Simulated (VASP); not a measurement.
A run of VASP 6.6.1:

INCAR

```
PREC = Accurate
ENCUT = 600
EDIFF = 1E-6
ISMEAR = 0
SIGMA = 0.2
LREAL = F
LASPH = T
NELM = 120
ALGO = Normal
ISIF = 2
LWAVE = F
LCHARG = F
GGA = PE
NBANDS = 14
GGA_COMPAT = F
```

Contents of KPOINTS:

```
regular mesh
0
Gamma
  6 6 6
```

Contents of POSCAR:

```
BeTe2
1.0
   -1.8711324917      2.3525722500      5.1658264414
    1.8711324917     -2.3525722500      5.1658264414
    1.8711324917      2.3525722500     -5.1658264414
Be Te
1 2
Direct
    0.0000000000      0.5000000000      0.5000000000
    0.8477353931      0.8477353931      0.0000000000
    0.1522646069      0.1522646069      0.0000000000
```

Potentials or basis: VASP PAW PBE potentials, release 64 (Be, Te).

The run is started by

```bash
$ cat potpaw_PBE.64/Be/POTCAR potpaw_PBE.64/Te/POTCAR > POTCAR
$ mpirun -np 1 vasp_std > vasp.out
```

Hardware: 1 thread of Intel Xeon 8481C (shared host).

Estimate the wall time of this run.

It took 2.2 min on 1 thread of Intel Xeon 8481C, on a shared host, peak memory 0.35 GiB. Counts: scf iterations 14, k points 46.
